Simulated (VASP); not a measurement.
A run of VASP 6.6.1:

File INCAR:

```
SYSTEM = Fe
PREC = Accurate
ENCUT = 690
EDIFF = 1E-6
ISMEAR = 0
SIGMA = 0.022
LREAL = .FALSE.
LASPH = .TRUE.
NELM = 200
ALGO = Normal
ISIF = 2
LWAVE = .FALSE.
LCHARG = .TRUE.
ISPIN = 2
MAGMOM = 3 3
LORBIT = 11
LMAXMIX = 4
GGA = PE
LELF = .TRUE.
LVHAR = .TRUE.
NBANDS = 27
GGA_COMPAT = .FALSE.
```

File KPOINTS:

```
regular mesh
0
G
  12 12 7
  0 0 0
```

POSCAR

```
Fe
1.0
    2.4341575853      0.0000000000      0.0000000000
   -1.2170787927      2.1080423057      0.0000000000
    0.0000000000      0.0000000000      3.8419344700
Fe
2
Direct
    0.6666666667      0.3333333333      0.7500000000
    0.3333333333      0.6666666667      0.2500000000
```

Potentials or basis: VASP PAW PBE potentials, release 64 (Fe_sv).

Launch:

```sh
$ cat potpaw_PBE.64/Fe_sv/POTCAR > POTCAR
$ mpirun -np 1 vasp_std > vasp.out
```

Hardware: 1 thread of AMD EPYC 7R13 Processor (Zen 3), on a shared host.

Q: How long does it take, and how much memory?

A: It took 2.5 min on 1 thread of AMD EPYC 7R13 Processor (Zen 3) (shared host), peak memory 0.19 GiB. Counts: scf iterations 15, k points 76.
